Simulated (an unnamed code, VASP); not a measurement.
## MnO in VASP and in the unnamed code

INCAR

```
SYSTEM = MnO
PREC     = Accurate       ! precision mode
ENCUT    = 1340           ! plane-wave cutoff, eV
EDIFF    = 1E-6           ! SCF threshold, eV
ISMEAR   = 0              ! smearing method
SIGMA    = 0.05           ! smearing width, eV
LREAL    = .FALSE.        ! projectors in reciprocal space
LASPH    = .TRUE.         ! aspherical terms in the spheres
NELM     = 200            ! most SCF steps
ALGO     = Normal         ! electronic algorithm
ISIF     = 2              ! what is computed and relaxed
LWAVE    = .FALSE.        ! write WAVECAR
LCHARG   = .TRUE.         ! write CHGCAR
ISPIN    = 2              ! spin polarisation
MAGMOM   = 5 0            ! initial moments
LORBIT   = 11             ! projections on sites
LMAXMIX  = 4              ! l up to which the mixer works
LDAU     = .TRUE.         ! DFT+U
LDAUTYPE = 2            
LDAUL    = 2 -1           ! shell
LDAUU    = 3.9 0          ! U, eV
LDAUJ    = 0 0          
LDAUPRINT= 1            
GGA      = PE             ! functional
LELF     = .TRUE.         ! ELF
LVHAR    = .TRUE.       
NBANDS   = 22             ! bands
GGA_COMPAT= .FALSE.
```

Contents of KPOINTS:

```
Automatic mesh
0
G
  10 10 10
  0 0 0
```

Contents of POSCAR:

```
MnO
1.0
    0.0000000000      2.2220003343      2.2220003343
    2.2220003343      0.0000000000      2.2220003343
    2.2220003343      2.2220003343      0.0000000000
Mn O
1 1
Direct
    0.0000000000      0.0000000000      0.0000000000
    0.5000000000      0.5000000000      0.5000000000
```

Input for the unnamed code:

```yaml
crystal:
  lattice:
    - [0.0, 2.2220003343, 2.2220003343]
    - [2.2220003343, 0.0, 2.2220003343]
    - [2.2220003343, 2.2220003343, 0.0]
  atoms:
    - { symbol: Mn, position: [0.0, 0.0, 0.0], spin: 5.0 }
    - { symbol: O, position: [0.5, 0.5, 0.5] }
basis:
  ecutwfc: 420
  ecutrho_ratio: 4
kpoints:
  mp_grid: { grid: [10, 10, 10] }
hamiltonian:
  xc: pbe
  hubbard: { sites: [{ species: Mn, l: d, u_eff: 3.9 }] }
scf:
  occupations: { method: gaussian, width: 0.05 }
  lower_state_search: "off"
output:
  forces: true
  stress: true
  eigenvalues: true
  populations: true
  hubbard: { sites: [{ species: Mn, l: d }] }
magnetization:
  spin_polarized: true
checkpoint:
  read: start.run
  write: ck
  compress: false
  write_wavefunctions: false
  write_every: 100000
```

Alike in both runs: task single point; functional PBE; k mesh 10 × 10 × 10; occupations gaussian, width 0.05 eV; collinear spin; Hubbard terms Mn d U = 3.9 eV.

|  | VASP | unnamed code |
| --- | --- | --- |
| version | VASP 6.6.1 | unnamed code |
| potentials or method | VASP PAW PBE potentials, release 64 (Mn_sv, O_h) | scalar-relativistic, plane waves, PAW |
| plane-wave cutoff (eV) | 1340 | 420 |
| valence electrons in the cell | 21 | 21 |

```csv
,VASP,unnamed code,unnamed code less VASP
gap on the k mesh at the Fermi level (eV),0.17,0.13,-0.043
least direct gap on the mesh (eV),2.73,2.59,-0.137
pressure (GPa),6.8,9.6,+2.77
net moment per atom (μB),2.50,2.50,0.000
size of the moment on the site where the two differ most (μB),4.50,4.28,-0.223
```

Site moments also hang on the region over which each program counts them. The programs project onto different local orbitals, so the same U acts differently, and such runs can settle in different states. The unnamed code's warnings: stability check not made.

Cost of the runs:

- unnamed code: 1.1 s of wall time on 4 threads of an Arm Neoverse V2, started by `dft run input.yaml --threads 4 --pin off --max-ram 8192MiB --backend cpu --events-out ev --progress --plain --runs-dir out`.

Each time is that of a single run on a host shared with other jobs, which can slow it. A run may also have computed things that aren't shown. The unnamed code was a development build.
